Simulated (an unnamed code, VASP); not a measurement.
Te2HPt: VASP beside the unnamed code

INCAR

```
PREC     = Accurate       # precision mode
ENCUT    = 400            # plane-wave cutoff, eV
EDIFF    = 1E-6           # SCF threshold, eV
ISMEAR   = 0              # smearing method
SIGMA    = 0.05           # smearing width, eV
LREAL    = F              # projectors in reciprocal space
LASPH    = T              # aspherical terms in the spheres
NELM     = 200            # most SCF steps
ALGO     = Normal         # electronic algorithm
ISIF     = 2              # what is computed and relaxed
LWAVE    = F              # write WAVECAR
LCHARG   = T              # write CHGCAR
ISPIN    = 2              # spin polarisation
MAGMOM   = 0 0 0 1        # initial moments
LORBIT   = 11             # projections on sites
LMAXMIX  = 4              # l up to which the mixer works
LDIPOL   = T            
IDIPOL   = 3            
DIPOL    = 0.5 0.5 0.321
GGA      = PE             # functional
IVDW     = 12             # dispersion correction
LELF     = T              # ELF
LVHAR    = T            
LVACPOTAV= T            
NBANDS   = 24             # bands
GGA_COMPAT= F            
NELMDL   = -8
```

KPOINTS

```
regular mesh
0
Gamma
  9 9 1
```

File POSCAR:

```
Te2HPt
1.0
    3.9734936749      0.0000000000      0.0000000000
   -1.9867468374      3.4411464642      0.0000000000
    0.0000000000      0.0000000000     19.9167329162
Te Pt H
2 1 1
Direct
    0.6666666667      0.3333333333      0.2008361520
    0.3333333333      0.6666666667      0.3422616021
    0.0000000000      0.0000000000      0.2715488771
    0.6666666667      1.3333333333      0.4677841971
```

Input for the unnamed code:

```yaml
crystal:
  lattice:
    - [3.9734936749, 0.0, 0.0]
    - [-1.9867468374, 3.4411464642, 0.0]
    - [0.0, 0.0, 19.9167329162]
  atoms:
    - { symbol: Te, position: [0.6666666667, 0.3333333333, 0.200836152] }
    - { symbol: Pt, position: [0.0, 0.0, 0.2715488771] }
    - { symbol: Te, position: [0.3333333333, 0.6666666667, 0.3422616021] }
    - { symbol: H, position: [0.6666666667, 1.3333333333, 0.4677841971], spin: 1.0 }
basis:
  ecutwfc: 420
kpoints:
  mp_grid: { grid: [9, 9, 1] }
hamiltonian:
  xc: pbe
  pseudopotentials: { kind: paw, paw: { folder: soft_1 } }
  dispersion: d3bj
scf:
  occupations: { method: gaussian, width: 0.05 }
output:
  forces: true
  eigenvalues: true
  populations: true
magnetization:
  spin_polarized: true
efield:
  axis: 3
  dipole_correction: true
  ramp_width: 0.04
```

Alike in both runs: task single point; functional PBE; dispersion D3(BJ); k mesh 9 × 9 × 1; occupations gaussian, width 0.05 eV; collinear spin.

|  | VASP | unnamed code |
| --- | --- | --- |
| version | VASP 6.6.1 | unnamed code |
| potentials or method | VASP PAW PBE potentials, release 64 (Te, Pt, H) | scalar-relativistic, plane waves, PAW |
| plane-wave cutoff (eV) | 400 | 420 |
| valence electrons in the cell | 23 | 51 |

|  | VASP | unnamed code | unnamed code less VASP |
| --- | --- | --- | --- |
| gap on the k mesh at the Fermi level (eV) | 0.46 | 0.46 | +0.001 |
| least direct gap on the mesh (eV) | 0.81 | 0.82 | +0.013 |
| rms of the force components (eV/Å) | 0.048 | 0.050 | +0.0025 |
| net moment per atom (μB) | 0.25 | 0.25 | 0.000 |
| size of the moment on the site where the two differ most (μB) | 0.36 | 0.85 | +0.490 |

Site moments also hang on the region over which each program counts them. VASP's potentials hold 23 valence electrons a cell and the unnamed code's 51, so a difference there can come from the potentials and not from the codes. The unnamed code's warnings: stability check not made.

Spin-orbit coupling is off throughout.

Cost of the runs:

|  | VASP | unnamed code |
| --- | --- | --- |
| wall time | not given | 26 s |
| run on | 1 core | 1 thread |
| processor | Intel Xeon 8259CL | Intel Xeon Platinum 8259CL (Skylake/Cascade Lake) |
| launch command | `mpirun -np 1 vasp_std > vasp.out` | `dft run input.yaml --threads 1 --pin off --max-ram 3072MiB --backend cpu --events-out ev --progress --plain --runs-dir out` |

Each run was timed once on a shared host, so it is rough. A run may also have computed things that aren't shown. The unnamed code was a development build. These times show the scale of the cost.
